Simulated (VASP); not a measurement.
Wanted: the native input for a VASP 6.6.1 run.

- Task: single point
- Functional: PBE
- Potentials or basis: VASP PAW PBE potentials, release 64 (In_d)
- Cutoff: 400 eV
- k mesh: 4 × 4 × 4
- Occupations: gaussian, width 0.1 eV
- Spin: no spin polarisation
- Dipole correction: no
- Further INCAR settings: ALGO = Normal; EDIFF = 1e-06; NBANDS = 12

The structure of In lies in POSCAR:

```
In
1.0
    0.0000000000      5.8614440000      5.8614440000
    5.8614440000      0.0000000000      5.8614440000
    5.8614440000      5.8614440000      0.0000000000
In
1
Direct
    0.5000000000      0.5000000000      0.5000000000
```

These files were run (other wordings do the same):

INCAR

```
  PREC = Accurate
  ENCUT = 400
  EDIFF = 1E-6
  ISMEAR = 0
  SIGMA = 0.1
  LREAL = False
  LASPH = True
  NELM = 120
  ALGO = Normal
  ISIF = 2
  LWAVE = False
  LCHARG = False
  GGA = PE
  NBANDS = 12
  GGA_COMPAT = False
```

KPOINTS

```
regular mesh
0
Gamma
  4 4 4
```

Potentials or basis: VASP PAW PBE potentials, release 64 (In_d).

Run with:

```bash
$ cat potpaw_PBE.64/In_d/POTCAR > POTCAR
$ mpirun -np 1 vasp_std > vasp.out
```

Results of the run:

| Property | Result |
| --- | --- |
| Pressure | -0.1 GPa |
| Band gap on the k mesh | zero (an odd number of electrons rules out a gap without spin polarisation) |

Caveat: spin-orbit coupling is left out, which moves the levels of the heavy elements.

It took 55 s on 1 thread of Intel Xeon 8259CL, with other jobs on the host, peak memory 0.38 GiB.
